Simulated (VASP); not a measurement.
Runs of VASP 6.6.1 on PbS. The structure is that of space group P-6m2 (No. 187), or close to it. The cells are those of the table. 

```csv
level,spin,cell,k mesh,share of exact exchange,gap on the mesh (eV),pressure (GPa)
PBE0,"non-collinear, zero start, SOC","a = 4.090, b = 4.090, c = 3.788 Å, angles 90.0, 90.0, 120.0°, 2 atoms",4 × 4 × 3,0.25,-,-2.1
HF,off,"a = 4.090, b = 4.090, c = 3.788 Å, angles 90.0, 90.0, 120.0°, 2 atoms",4 × 4 × 4,1,(a),(b)
PBE0,off,"a = 4.170, b = 4.170, c = 3.862 Å, angles 90.0, 90.0, 120.0°, 2 atoms",4 × 4 × 4,0.25,1.60,-3.9
PBE0,off,"a = 4.117, b = 4.117, c = 3.813 Å, angles 90.0, 90.0, 120.0°, 2 atoms",4 × 4 × 4,0.25,1.41,-2.3
PBE0,off,"a = 4.090, b = 4.090, c = 3.788 Å, angles 90.0, 90.0, 120.0°, 2 atoms",6 × 6 × 6,0.25,none,-1.5
```

Alike in all rows: task single point; potentials or basis VASP PAW PBE potentials, release 64 (Pb_d, S); cutoff (eV) 520; smearing fermi-dirac 0.05 eV.

Fill in the values left out.

(a) 5.06; (b) 4.1.

Caveats: some runs use coarse meshes; the PAW data sets were made with another functional, which shifts forces and pressure a little; spin-orbit coupling is left out, which moves the levels of the heavy elements (at least some runs).

A k mesh can miss the band edges, and rows without SOC leave out spin-orbit coupling on Pb.

A gap of «none» marks levels without a gap at the run's occupations.

Wall-clock times with 2 atoms in the input: PBE0 single point (3 runs), 9.3 to 46 min each on 1 to 2 MPI ranks; HF single point, 17 min on one MPI rank; PBE0 single point with spin-orbit coupling, 40 min on one MPI rank. They ran on various AMD EPYC and Intel Xeon processors. Launch command of the longest: `mpirun -np 2 vasp_std > vasp.out`. Each time covers all that its run computed. The hosts were shared, so the times are rough.
